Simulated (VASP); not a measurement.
# Ga2O3 (C2/m) in VASP: single point with HSE06

Aim: the single point of Ga2O3 with HSE06.

Program: VASP 6.6.1. These are calculated values, not measurements. Logs are shortened: lines on timing, memory, paths and dates and some standing lists are left out, and cuts for length are marked.

## Step 1: The cell of the first run

The structure is monoclinic, space group C2/m (No. 12). The conventional cell has a = 12.214 Å, b = 3.037 Å, c = 5.798 Å, α = 90.00°, β = 103.83°, γ = 90.00°. Ga (site symmetry m) has 4 O at 1.83 to 1.86 Å within 2.4 Å. Within 2.6 Å of Ga (site symmetry m) lie 6 O at 1.94 to 2.07 Å. Within 2.4 Å of O (site symmetry m) lie 3 Ga at 1.83 to 1.94 Å. Within 2.5 Å of O (site symmetry m) lie 4 Ga at 1.86 to 2.07 Å. Within 2.4 Å of O (site symmetry m) lie 3 Ga at 1.83 to 1.94 Å.

## Step 2: Single point, HSE06

POSCAR reads:

```
Ga2O3
1.0
    6.1070000000     -1.5185500000      0.0000000000
    6.1070000000      1.5185500000      0.0000000000
   -1.3859888959      0.0000000000      5.6300087380
Ga O
4 6
Direct
    0.0905000000      0.0905000000      0.7946000000
    0.9095000000      0.9095000000      0.2054000000
    0.6586600000      0.6586600000      0.3140200000
    0.3413400000      0.3413400000      0.6859800000
    0.1645000000      0.1645000000      0.1098000000
    0.8355000000      0.8355000000      0.8902000000
    0.1733000000      0.1733000000      0.5632000000
    0.8267000000      0.8267000000      0.4368000000
    0.4959000000      0.4959000000      0.2566000000
    0.5041000000      0.5041000000      0.7434000000
```

INCAR.step1 reads:

```
SYSTEM = Ga2O3
ALGO = Normal ; EDIFF = 1E-5
ENCUT = 520 ; GGA = PE
ISIF = 2 ; ISMEAR = 0
KPAR = 4 ; LASPH = .TRUE.
LCHARG = .FALSE. ; LREAL = .FALSE.
LWAVE = .TRUE. ; NBANDS = 55
NELM = 60 ; PREC = Accurate
SIGMA = 0.01
```

INCAR.step2 reads:

```
SYSTEM = Ga2O3
ALGO = Normal ; EDIFF = 1E-6
ENCUT = 520 ; GGA = PE
HFSCREEN = 0.2079 ; ISIF = 2
ISMEAR = 0 ; ISTART = 1
KPAR = 4 ; LASPH = .TRUE.
LCHARG = .FALSE. ; LHFCALC = .TRUE.
LREAL = .FALSE. ; LWAVE = .FALSE.
NBANDS = 55 ; NELM = 60
PREC = Accurate ; PRECFOCK = Fast
SIGMA = 0.01
```

KPOINTS reads:

```
k-points
0
G
  4 4 2
  0 0 0
```

Potentials or basis: VASP PAW PBE potentials, release 64 (Ga_d, O).

Run with:

```
cat potpaw_PBE.64/Ga_d/POTCAR potpaw_PBE.64/O/POTCAR > POTCAR
cp INCAR.step1 INCAR
mpirun -np 4 vasp_std > vasp.out
cp INCAR.step2 INCAR
mpirun -np 4 vasp_std > vasp.out
```

OUTCAR:

```text
SYSTEM = Ga2O3
   EDIFF = 1E-6
   ENCUT = 520
   GGA = PE
   HFSCREEN = 0.2079
   ISIF = 2
   ISMEAR = 0
   ISTART = 1
   LASPH = .TRUE.
   LHFCALC = .TRUE.
   LREAL = .FALSE.
   NELM = 60
   PREC = Accurate
   PRECFOCK = Fast

 ion  position               nearest neighbor table
   1  0.090  0.090  0.795-  10 1.83  10 1.83   5 1.83   7 1.86
   2  0.910  0.910  0.205-   9 1.83   9 1.83   6 1.83   8 1.86
   3  0.659  0.659  0.314-   9 1.94   5 1.94   5 1.94   8 2.01   7 2.07   7 2.07
   4  0.341  0.341  0.686-  10 1.94   6 1.94   6 1.94   7 2.01   8 2.07   8 2.07
   5  0.164  0.164  0.110-   1 1.83   3 1.94   3 1.94
   6  0.836  0.836  0.890-   2 1.83   4 1.94   4 1.94
   7  0.173  0.173  0.563-   1 1.86   4 2.01   3 2.07   3 2.07
   8  0.827  0.827  0.437-   2 1.86   3 2.01   4 2.07   4 2.07
   9  0.496  0.496  0.257-   2 1.83   2 1.83   3 1.94
  10  0.504  0.504  0.743-   1 1.83   1 1.83   4 1.94

  LATTYP: Found a base centered monoclinic cell.
 ALAT       =    12.2140000000
 B/A-ratio  =     0.2486572785
 C/A-ratio  =     0.4747093499
 COS(beta)  =    -0.2390419096

  Lattice vectors:

 A1 = (   6.1070000000,  -1.5185500000,   0.0000000000)
 A2 = (   6.1070000000,   1.5185500000,   0.0000000000)
 A3 = (  -1.3859888959,   0.0000000000,   5.6300087380)

Analysis of symmetry for initial positions (statically):
=====================================================================
 Subroutine PRICEL returns:
 Original cell was already a primitive cell.

 Routine SETGRP: Setting up the symmetry group for a
 base centered monoclinic supercell.

 Subroutine GETGRP returns: Found  4 space group operations
 (whereof  4 operations were pure point group operations)
 out of a pool of  4 trial point group operations.

The static configuration has the point symmetry C_2h.

Analysis of symmetry for dynamics (positions and initial velocities):
=====================================================================
 Subroutine PRICEL returns:
 Original cell was already a primitive cell.

 Routine SETGRP: Setting up the symmetry group for a
 base centered monoclinic supercell.

 Subroutine GETGRP returns: Found  4 space group operations
 (whereof  4 operations were pure point group operations)
 out of a pool of  4 trial point group operations.

The dynamic configuration has the point symmetry C_2h.

 Subroutine INISYM returns: Found  4 space group operations
 (whereof  4 operations are pure point group operations),
[... 117 lines left out ...]
   EFERMI_NEDOS =   21; number of points for ismear=-14 and -15
   IALGO  =     38    algorithm
   IMIX   =      1    mixing-type and parameters
     AMIX     =   0.40;   BMIX     =  1.00
     AMIX_MAG =   1.60;   BMIX_MAG =  1.00
  volume/ion in A,a.u.               =      10.44        70.47
  Fermi-wavevector in a.u.,A,eV,Ry     =   1.546335  2.922150 32.533613  2.391153
  Thomas-Fermi vector in A             =   2.651586
   LORBIT       =      0    0 simple, 1 ext, 2 COOP (PROOUT), +10 PAW based schemes
   GGA     = PE    functional components
   LHFCALC =     T    Hartree Fock is set to
   PRECFOCK=fast      Normal, Fast or Accurate (Low or Medium for compatibility)
   ENCUT4O =  -1.0   cutoff for four orbital integrals eV
   NKREDX  =     1    reduce k-point grid by
   NKREDY  =     1    reduce k-point grid by
   NKREDZ  =     1    reduce k-point grid by
   AEXX    =    0.2500 exact exchange contribution
   HFSCREEN=    0.2079 screening length (either q_TF or 0.3 A-1)
   HFSCREENC=   0.2079 screening length for correlation (either q_TF or 0.3 A-1)
   ENCUTFOCK=  -1.0 apply spherical cutoff to Coloumb kernel
   IVDW    =     0    specifies the selected vdW correction
   LEPSILON=     F    determine dielectric tensor
   LRPA    =     F    only Hartree local field effects (RPA)
 non-spin polarized calculation
 Gauss-broadening in eV      SIGMA  =   0.01
  energy-cutoff  :      520.00
  volume of cell :      104.42
 maximum number of plane-waves:      2846
 NGX is ok and might be reduce to    48

 number of electron      88.0000020 magnetization

 Free energy of the ion-electron system (eV)
  ---------------------------------------------------
  ext. energy  EPLUGINS =         0.00000000
  ---------------------------------------------------
  free energy    TOTEN  =       -75.09603792 eV

  energy without entropy =      -75.09603792  energy(sigma->0) =      -75.09603792

 E-fermi :   2.6720     XC(G=0):  -9.5103

 val. band max:        2.5959385678   @ k =   0.5000   0.5000   0.5000
 cond. band min:       6.8538074379   @ k =   0.0000   0.0000   0.0000
 fundamental gap:      4.2578688701
 Fermi energy:         2.6719846345

 k-point     1 :       0.0000    0.0000    0.0000
  band No.  band energies     occupation
      1     -17.8441      2.00000
      2     -16.6777      2.00000
      3     -16.6475      2.00000
      4     -16.5055      2.00000
      5     -15.9997      2.00000
      6     -15.9970      2.00000
[... 801 lines left out ...]
     54      16.9713      0.00000
     55      17.8826      0.00000

------------------------ aborting loop because EDIFF is reached ----------------------------------------

  FORCE on cell =-STRESS in cart. coord.  units (eV):
  Direction    XX          YY          ZZ          XY          YZ          ZX
  --------------------------------------------------------------------------------------
  -------------------------------------------------------------------------------------
  Total        1.3153234      1.4868800      1.1971195      0.0000000      0.0000000     -0.0720955
  in kB       20.1812026     22.8134210     18.3675835      0.0000000      0.0000000     -1.1061714
  external PRESSURE =      20.4540690 kB  Pullay stress =       0.0000000 kB

 VOLUME and BASIS-vectors are now :
 -----------------------------------------------------------------------------
  energy-cutoff  :      520.00
  volume of cell :      104.42
      direct lattice vectors                 reciprocal lattice vectors
     6.107000000 -1.518550000  0.000000000     0.081873260 -0.329261467  0.020155462
     6.107000000  1.518550000  0.000000000     0.081873260  0.329261467  0.020155462
    -1.385988896  0.000000000  5.630008738     0.000000000  0.000000000  0.177619618

 POSITION                                       TOTAL-FORCE (eV/Angst)
 -----------------------------------------------------------------------------------
      0.00406      0.00000      4.47360         0.080394      0.000000      0.057874
     10.82395      0.00000      1.15640        -0.080394      0.000000     -0.057874
      7.60965      0.00000      1.76794         0.020061      0.000000      0.043074
      3.21837      0.00000      3.86207        -0.020061      0.000000     -0.043074
      1.85702      0.00000      0.61817        -0.056365      0.000000     -0.158738
      8.97099      0.00000      5.01183         0.056365      0.000000      0.158738
      1.33610      0.00000      3.17082        -0.046146      0.000000      0.054327
      9.49191      0.00000      2.45919         0.046146      0.000000     -0.054327
      5.70128      0.00000      1.44466         0.031328      0.000000     -0.035927
      5.12673      0.00000      4.18535        -0.031328      0.000000      0.035927
 -----------------------------------------------------------------------------------
    total drift:                               -0.000001     -0.000001      0.000000

  FREE ENERGIE OF THE ION-ELECTRON SYSTEM (eV)
  ---------------------------------------------------
  free  energy   TOTEN  =       -75.0960379227 eV

  energy  without entropy=      -75.0960379227  energy(sigma->0) =      -75.09603792
```

OUTCAR.step1:

```text
SYSTEM = Ga2O3
   EDIFF = 1E-5
   ENCUT = 520
   GGA = PE
   ISIF = 2
[... 1056 lines left out ...]
      1.33610      0.00000      3.17082        -0.024043      0.000000     -0.032791
      9.49191      0.00000      2.45919         0.024043      0.000000      0.032791
      5.70128      0.00000      1.44466         0.157911      0.000000      0.052875
      5.12673      0.00000      4.18535        -0.157911      0.000000     -0.052875
 -----------------------------------------------------------------------------------
    total drift:                                0.000000      0.000000      0.000000

  FREE ENERGIE OF THE ION-ELECTRON SYSTEM (eV)
  ---------------------------------------------------
  free  energy   TOTEN  =       -59.4598219090 eV

  energy  without entropy=      -59.4598219090  energy(sigma->0) =      -59.45982191
```

Wall time 1.9 h (4 MPI ranks of Intel Xeon Platinum 8259CL at 2.50GHz (Skylake/Cascade Lake), shared host); peak memory 0.5 GiB.

What came out:

- Free energy: -75.0960 eV
- Pressure: 2.0 GPa
- Largest force: 0.168 eV/Å
- Band gap on the k mesh: 4.26 eV (least direct gap 4.27 eV)

Forces in eV/Å, atoms in the order of the input:
```
Ga   0.080  0.000  0.058
Ga  -0.080  0.000 -0.058
Ga   0.020  0.000  0.043
Ga  -0.020  0.000 -0.043
O   -0.056  0.000 -0.159
O    0.056  0.000  0.159
O   -0.046  0.000  0.054
O    0.046  0.000 -0.054
O    0.031  0.000 -0.036
O   -0.031  0.000  0.036
```

Stress tensor (GPa, compression positive):
```
 2.02  0.00 -0.11
 0.00  2.28  0.00
-0.11  0.00  1.84
```

Caveat: the k points lie up to 0.56 Å⁻¹ apart; the PAW data sets were made with another functional, which shifts forces and pressure a little.
